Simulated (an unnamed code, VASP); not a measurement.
TiS2 in VASP and in the unnamed code

```xyz
3
Lattice="3.1674 0.0000 0.0000 -1.5837 2.7431 0.0000 0.0000 0.0000 5.2868" Properties=species:S:1:pos:R:3 pbc="T T T"
Ti    0.0000    0.0000    0.0000
S     1.5837    0.9144    3.9651
S     0.0000    1.8287    1.3217
```

Change from the starting cell: volume scaled by 0.8.

Alike in both runs: task relaxation of cell and atoms; functional PBEsol; dispersion D3(BJ); k mesh 7 × 7 × 4; occupations fermi-dirac, width 0.05 eV; non-collinear spin, spin-orbit coupling.

```csv
,VASP,unnamed code
version,VASP 6.6.1,unnamed code
potentials or method,"VASP PAW PBE potentials, release 64 (Ti_sv, S), cutoff 500 eV","all-electron LAPW, relativistic spinors"
```

The unnamed code gave:

```
net moment per atom (μB)                                     : 0.00
relaxed volume (Å³/atom)                                     : 16.73
relaxed cell length with the largest relative difference (Å) : 3.291
```

Task: Which values does VASP return?

Result: net moment per atom (μB): 0.00; relaxed volume (Å³/atom): 16.72; relaxed cell length with the largest relative difference (Å): 3.289.

VASP's potentials were made for PBE, not for PBEsol. The unnamed code ran all-electron here, and VASP with PAW potentials.

Cost of the runs:

|  | VASP | unnamed code |
| --- | --- | --- |
| wall time | not given | 174 s |
| run on | 1 core | 2 threads |
| processor | AMD EPYC 7R43 (Zen 3) | Intel Xeon Platinum 8375C (Ice Lake) |
| launch command | `mpirun -np 1 vasp_ncl > vasp.out` | `dft run input.yaml --threads 2 --pin off --max-ram 6144MiB --backend cpu --events-out ev --progress --plain --runs-dir out` |

Each run was timed once on a shared host, so it is rough. The unnamed code's time covers its whole relaxation, of 7 steps. The unnamed code was a development build. These times show the scale of the cost.
